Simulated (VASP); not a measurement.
ZnB4:

```
Zn B
1.0
    -2.35313    2.35313    2.35313
     2.35313   -2.35313    2.35313
     2.35313    2.35313   -2.35313
Zn B
1 4
Direct
  0.00000 0.00000 0.00000
  0.50000 0.50000 0.50000
  0.00000 0.00000 0.50000
  0.00000 0.50000 0.00000
  0.50000 0.00000 0.00000
```

The cell was generated, and may not be a known phase.

| Quantity | Value |
| --- | --- |
| Program | VASP 6.6.1 |
| Task | relaxation of cell and atoms |
| Functional | PBE |
| Potentials or basis | VASP PAW PBE potentials, release 64 (Zn, B) |
| Cutoff | 500 eV |
| k mesh | 6 × 6 × 6 |
| Occupations | gaussian, width 0.1 eV |
| Spin | no spin polarisation |

At the start: pressure -10.4 GPa; volume 10.42 Å³/atom.

Task: Where does the relaxation end?

Result: Over 3 steps the energy falls by 29.8 meV/atom and the volume is 9.57 Å³/atom (-8.2 %); space group Im-3m (No. 229, to 0.1 Å) before and after.

Step by step:
| step | energy change (eV) | largest force (eV/Å) | pressure (GPa) | volume (Å³) |
| --- | --- | --- | --- | --- |
| 1 | 0.0000 | 0.0000 | -10.39 | 52.12 |
| 2 | -0.1444 | 0.0000 | 2.19 | 47.19 |
| 3 | -0.1490 | 0.0000 | 0.05 | 47.86 |

Final structure:
```
Zn B
1.0
    -2.28720    2.28720    2.28720
     2.28720   -2.28720    2.28720
     2.28720    2.28720   -2.28720
Zn B
1 4
Direct
  0.00000 0.00000 0.00000
  0.50000 0.50000 0.50000
  0.00000 0.00000 0.50000
  0.00000 0.50000 0.00000
  0.50000 0.00000 0.00000
```

The PBE cell relaxation behind this (5 atoms in its input) took 77 s of wall time on one MPI rank of Intel Xeon 8481C. Launch command: `mpirun -np 1 vasp_std > vasp.out`. The host was shared with other jobs.
